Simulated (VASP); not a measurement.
The system is BN.

```xyz
4
Lattice="2.5070 0.0000 0.0000 -1.2535 2.1711 0.0000 0.0000 0.0000 6.6710" Properties=species:S:1:pos:R:3 pbc="T T T"
B     0.0000    1.4474    0.0000
B     1.2535    0.7237    3.3355
N     1.2535    0.7237    0.0000
N     0.0000    1.4474    3.3355
```

- Program: VASP 6.6.1
- Task: relaxation of cell and atoms
- Functional: LDA
- Potentials or basis: VASP PAW LDA potentials, release 64 (B, N)
- Cutoff: 600 eV
- k mesh: 12 × 12 × 4
- Occupations: gaussian, width 0.01 eV
- Spin: no spin polarisation

At the start: pressure -5.2 GPa; volume 9.08 Å³/atom.

How do energy, volume and symmetry change on relaxing?

Over 12 steps the energy falls by 3.8 meV/atom and the volume is 8.63 Å³/atom (-4.9 %); space group P6_3/mmc (No. 194, to 0.1 Å) before and after.

The path:
```
step  energy change (eV)  largest force (eV/Å)  pressure (GPa)  volume (Å³)
   1              0.0000                0.0000           -5.16        36.31
   2              0.0331                0.0000           10.15        34.79
   3             -0.0115                0.0000           -0.33        35.79
   4             -0.0115                0.0000           -0.22        35.78
   5             -0.0118                0.0000           -0.21        35.71
   6             -0.0129                0.0000           -0.17        35.49
   7             -0.0145                0.0000           -0.08        35.04
   8             -0.0148                0.0000            0.19        34.16
   9             -0.0152                0.0000            0.05        34.55
  10             -0.0152                0.0000            0.07        34.52
  11             -0.0151                0.0000           -0.66        34.59
  12             -0.0152                0.0000            0.00        34.53
```

Final structure:
```
B N
1.0
     2.49015    0.00000    0.00000
    -1.24508    2.15654    0.00000
     0.00000    0.00000    6.43000
B N
2 2
Direct
  0.33333 0.66667 0.00000
  0.66667 0.33333 0.50000
  0.66667 0.33333 0.00000
  0.33333 0.66667 0.50000
```

The LDA cell relaxation behind this (4 atoms in its input) took 2.3 min of wall time on one MPI rank of Intel Xeon 8481C. Launch command: `mpirun -np 1 vasp_std > vasp.out`. The host was shared with other jobs.
